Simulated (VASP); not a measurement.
Set up this calculation in VASP 6.6.1, as the native input.

- Task: single point
- Functional: PBE
- Potentials or basis: VASP PAW PBE potentials, release 64 (Pb_d, S)
- Cutoff: 500 eV
- k mesh: 8 × 8 × 6
- Occupations: gaussian, width 0.02 eV
- Spin: no spin polarisation
- Dipole correction: no
- Further INCAR settings: ALGO = Normal; EDIFF = 1e-06; NBANDS = 28

The structure of PbS lies in POSCAR:

```
PbS
1.0
    4.2309295315      0.0000000000      0.0000000000
    0.0000000000      4.2309295315      0.0000000000
    0.0000000000      0.0000000000      6.0169216365
Pb S
2 2
Direct
    0.0000000000      0.0000000000      0.0000000000
    0.5000000000      0.5000000000      0.5000000000
    0.5000000000      0.5000000000      0.0000000000
    0.0000000000      0.0000000000      0.5000000000
```

The input as run:

INCAR

```
SYSTEM = PbS
ALGO = Normal
EDIFF = 1E-6
ENCUT = 500
GGA = PE
GGA_COMPAT = .FALSE.
ISIF = 2
ISMEAR = 0
LASPH = .TRUE.
LCHARG = .FALSE.
LREAL = .FALSE.
LWAVE = .FALSE.
NBANDS = 28
NELM = 120
PREC = Accurate
SIGMA = 0.02
```

KPOINTS

```
k-points
0
G
  8 8 6
  0 0 0
```

Potentials or basis: VASP PAW PBE potentials, release 64 (Pb_d, S).

Run with:

```bash
$ cat potpaw_PBE.64/Pb_d/POTCAR potpaw_PBE.64/S/POTCAR > POTCAR
$ mpirun -np 1 vasp_std > vasp.out
```

It gave:

```json
{
  "Pressure": "0.3 GPa",
  "Band gap on the k mesh": "0.47 eV"
}
```

Caveat: spin-orbit coupling is left out, which moves the levels of the heavy elements.

Wall time 2.8 min on 1 thread of Intel Xeon 8259CL, with other jobs on the host, peak memory 0.3 GiB.
